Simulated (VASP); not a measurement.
Wanted: the native input for a VASP 6.6.1 run.

| Quantity | Value |
| --- | --- |
| Task | single point |
| Functional | r2SCAN |
| Potentials or basis | VASP PAW PBE potentials, release 64 (Sn_d, O) |
| Cutoff | 520 eV |
| k mesh | 6 × 6 × 4 |
| Occupations | fermi-dirac, width 0.02 eV |
| Spin | no spin polarisation |
| Dipole correction | no |
| Further INCAR settings | ALGO = Normal; EDIFF = 1e-07; NBANDS = 50 |

Crystal: SnO.

```
Sn O
1.0
     2.68124   -2.68122    0.00000
     2.68124    2.68122    0.00000
     0.00000    0.00000    9.53928
Sn O
4 4
Cartesian
  0.0000 0.0016 -0.0121
  0.0000 -0.0016 4.7576
  2.6812 -0.0016 2.4637
  2.6812 0.0016 7.2333
  4.0219 -1.3422 3.6106
  1.3406 1.3422 8.3803
  1.3406 -1.3422 3.6106
  4.0219 1.3422 8.3803
```

The input as run:

POSCAR

```
SnO
1.0
    2.6812433235     -2.6812165609      0.0000000000
    2.6812433235      2.6812165609      0.0000000000
    0.0000000000      0.0000000000      9.5392787431
Sn O
4 4
Direct
   -0.0003025172      0.0003025172     -0.0012670949
    0.0003025172     -0.0003025172      0.4987329051
    0.5003025172      0.4996974828      0.2582670949
    0.4996974828      0.5003025172      0.7582670949
    1.0002998970      0.4997001030      0.3785000000
   -0.0002998970      0.5002998970      0.8785000000
    0.5002998970     -0.0002998970      0.3785000000
    0.4997001030      1.0002998970      0.8785000000
```

INCAR.step1

```
PREC     = Accurate       # precision mode
ENCUT    = 520            # plane-wave cutoff, eV
ISMEAR   = -1             # smearing method
SIGMA    = 0.02           # smearing width, eV
LREAL    = F              # projectors in reciprocal space
LASPH    = T              # aspherical terms in the spheres
NELM     = 60             # most SCF steps
NBANDS   = 50             # bands
GGA      = PE             # functional
ALGO     = Normal         # electronic algorithm
EDIFF    = 1E-4           # SCF threshold, eV
LWAVE    = T              # write WAVECAR
LCHARG   = F              # write CHGCAR
```

INCAR.step2

```
PREC     = Accurate       # precision mode
ENCUT    = 520            # plane-wave cutoff, eV
EDIFF    = 1E-7           # SCF threshold, eV
ISMEAR   = -1             # smearing method
SIGMA    = 0.02           # smearing width, eV
LREAL    = F              # projectors in reciprocal space
LASPH    = T              # aspherical terms in the spheres
NELM     = 60             # most SCF steps
ALGO     = Normal         # electronic algorithm
ISIF     = 2              # what is computed and relaxed
LWAVE    = F              # write WAVECAR
LCHARG   = T              # write CHGCAR
METAGGA  = R2SCAN         # meta-GGA
LMIXTAU  = T            
LELF     = T              # ELF
LVHAR    = T            
NBANDS   = 50             # bands
ISTART   = 1
```

KPOINTS

```
regular mesh
0
Gamma
  6 6 4
```

Potentials or basis: VASP PAW PBE potentials, release 64 (Sn_d, O).

The run is started by

```sh
$ cat potpaw_PBE.64/Sn_d/POTCAR potpaw_PBE.64/O/POTCAR > POTCAR
$ cp INCAR.step1 INCAR
$ mpirun -np 1 vasp_std > vasp.out
$ cp INCAR.step2 INCAR
$ mpirun -np 1 vasp_std > vasp.out
```

It gave:

| Property | Result |
| --- | --- |
| Pressure | 1.8 GPa |
| Largest force | 0.123 eV/Å |
| Band gap on the k mesh | 0.04 eV |

Caveat: semilocal functionals underestimate gaps, and a narrow one can read as zero; the PAW data sets were made with another functional, which shifts forces and pressure a little; spin-orbit coupling is left out, which moves the levels of the heavy elements.

Run time: 7.9 min on 1 thread of Intel(R) Xeon(R) 6975P-C (Granite Rapids), on a shared host, peak memory 0.36 GiB.
